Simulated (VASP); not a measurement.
Set up this calculation in VASP 6.6.1, as the native input.

- Task: single point
- Functional: PBE
- Potentials or basis: VASP PAW PBE potentials, release 64 (Mg, Se)
- Cutoff: 600 eV
- k mesh: 6 × 6 × 4
- Occupations: gaussian, width 0.1 eV
- Spin: no spin polarisation
- Dipole correction: no
- Further INCAR settings: ALGO = Normal; EDIFF = 1e-06; NBANDS = 16

The structure of MgSe lies in POSCAR:

```
MgSe
1.0
    3.8858187520      0.0000000000      0.0000000000
   -1.9429093760      3.3652177537      0.0000000000
    0.0000000000      0.0000000000      6.4579579662
Mg Se
2 2
Direct
    0.0000000000      0.0000000000      0.0000000000
    0.0000000000      0.0000000000      0.5000000000
    0.3333333333      0.6666666667      0.2500000000
    0.6666666667      0.3333333333      0.7500000000
```

One way to write it, as run:

INCAR

```
  PREC = Accurate
  ENCUT = 600
  EDIFF = 1E-6
  ISMEAR = 0
  SIGMA = 0.1
  LREAL = F
  LASPH = T
  NELM = 120
  ALGO = Normal
  ISIF = 2
  LWAVE = F
  LCHARG = T
  GGA = PE
  LELF = T
  LVHAR = T
  NBANDS = 16
  GGA_COMPAT = F
```

KPOINTS

```
regular mesh
0
Gamma
  6 6 4
```

Potentials or basis: VASP PAW PBE potentials, release 64 (Mg, Se).

Command:

```console
$ cat potpaw_PBE.64/Mg/POTCAR potpaw_PBE.64/Se/POTCAR > POTCAR
$ mpirun -np 1 vasp_std > vasp.out
```

Results of the run:

| Item | Value |
| --- | --- |
| Pressure | -0.5 GPa |
| Band gap on the k mesh | 2.20 eV, direct |

It took 26 s on 1 thread of Intel(R) Xeon(R) Platinum 8375C CPU @ 2.90GHz (Ice Lake), with other jobs on the host, peak memory 0.24 GiB.
